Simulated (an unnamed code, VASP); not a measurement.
**Ge: VASP beside the unnamed code**

```
Ge
1.0
    -2.62498    2.62498    1.42482
     2.62498   -2.62498    1.42482
     2.62498    2.62498   -1.42482
Ge
2
Direct
  0.50000 0.50000 0.00000
  0.25000 0.75000 0.50000
```

Alike in both runs: task single point; functional HSE06; k mesh 6 × 6 × 6; occupations fermi-dirac, width 0.05 eV; no spin polarisation.

|  | VASP | unnamed code |
| --- | --- | --- |
| version | VASP 6.6.1 | unnamed code |
| potentials or method | VASP PAW PBE potentials, release 64 (Ge_d) | unnamed-code PAW |
| plane-wave cutoff (eV) | 520 | 420 |
| valence electrons in the cell | 28 | 28 |

|  | VASP | unnamed code | unnamed code less VASP |
| --- | --- | --- | --- |
| gap on the k mesh at the Fermi level (eV) | none | none | - |
| pressure (GPa) | -4.0 | -4.1 | -0.13 |
| traceless stress, the component that is largest in VASP (GPa) | -0.22 | -0.23 | -0.010 |

A gap of «none» marks a metal or a gap that the smearing closes. With one functional, cell and mesh, what is left measures potentials, basis and numerics.

The k mesh is coarse, so the values compare programs but aren't converged.

Run times:

|  | VASP | unnamed code |
| --- | --- | --- |
| wall time | not given | 20 s |
| run on | 4 cores (one MPI rank each) | 2 threads |
| processor | Intel Xeon Platinum 8488C (Sapphire Rapids) | AMD EPYC 7R13 (Zen 3) |
| GPUs | none | 1 NVIDIA H100 GPU |
| launch command | `mpirun -np 4 vasp_std > vasp.out` | not recorded |

Each time is that of a single run on a host shared with other jobs, which can slow it. A run may also have computed things that aren't shown. The unnamed code was a development build.
